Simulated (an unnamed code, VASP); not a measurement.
YHg in VASP and in the unnamed code

INCAR

```
  PREC = Accurate
  ENCUT = 520
  EDIFF = 1E-6
  ISMEAR = -1
  SIGMA = 0.08
  LREAL = False
  LASPH = True
  NELM = 100
  ALGO = Normal
  ISIF = 2
  LWAVE = False
  LCHARG = False
  GGA = CA
  NBANDS = 18
```

File KPOINTS:

```
Automatic mesh
0
Gamma
  11 11 11
```

POSCAR

```
YHg
1.0
    3.6083600000      0.0000000000      0.0000000000
    0.0000000000      3.6083600000      0.0000000000
    0.0000000000      0.0000000000      3.6820000000
Y Hg
1 1
Direct
    0.5000000000      0.5000000000      0.5000000000
    0.0000000000      0.0000000000      0.0000000000
```

Input for the unnamed code:

```yaml
crystal:
  lattice:
    - [3.60836, 0.0, 0.0]
    - [0.0, 3.60836, 0.0]
    - [0.0, 0.0, 3.682]
  atoms:
    - { symbol: "Y", position: [0.5, 0.5, 0.5] }
    - { symbol: Hg, position: [0.0, 0.0, 0.0] }
kpoints:
  mp_grid: { grid: [11, 11, 11] }
  band_path:
    path:
      - [0.0, 0.0, 0.0]
      - [0.0, 0.5, 0.0]
      - [0.5, 0.5, 0.0]
      - [0.0, 0.0, 0.0]
      - [0.0, 0.0, 0.5]
      - [0.0, 0.5, 0.5]
      - [0.5, 0.5, 0.5]
      - [0.0, 0.0, 0.5]
      - [0.0, 0.5, 0.0]
    npoints: 5
scf:
  occupations: { method: fermi_dirac, width: 0.08 }
hamiltonian:
  xc: lda
  pseudopotentials: { kind: all_electron, lapw: { basis_error: 0.00025 } }
output:
  forces: true
  stress: true
  eigenvalues: true
```

Change from the starting cell: equal xx and yy strain of -2 %.

Alike in both runs: task single point; functional LDA; k mesh 11 × 11 × 11; occupations fermi-dirac, width 0.08 eV; no spin polarisation.

|  | VASP | unnamed code |
| --- | --- | --- |
| version | VASP 6.6.1 | unnamed code |
| potentials or method | VASP PAW LDA potentials, release 64 (Y_sv, Hg), cutoff 520 eV | all-electron LAPW, scalar-relativistic |

|  | VASP | unnamed code | unnamed code less VASP |
| --- | --- | --- | --- |
| pressure (GPa) | -0.3 | -0.6 | -0.25 |
| traceless stress, the component that is largest in VASP (GPa) | -0.40 | -0.39 | +0.002 |

LDA's correlation is that of Perdew and Zunger in VASP and of Perdew and Wang (1992) in the unnamed code. The unnamed code ran all-electron here, and VASP with PAW potentials.

Neither program's run includes spin-orbit coupling.

Time and hardware:

|  | VASP | unnamed code |
| --- | --- | --- |
| wall time | not given | 62 s |
| run on | 1 core | 1 thread |
| processor | Intel Xeon 6975P-C (Granite Rapids) | Arm Neoverse V2 |
| launch command | `mpirun -np 1 vasp_std > vasp.out` | `dft run input.yaml --threads 1 --pin off --max-ram 3072MiB --backend cpu --events-out ev --progress --plain --runs-dir out` |

Each time is that of a single run on a shared host, so it is rough. A run may also have computed things that aren't shown. The unnamed code was a development build.
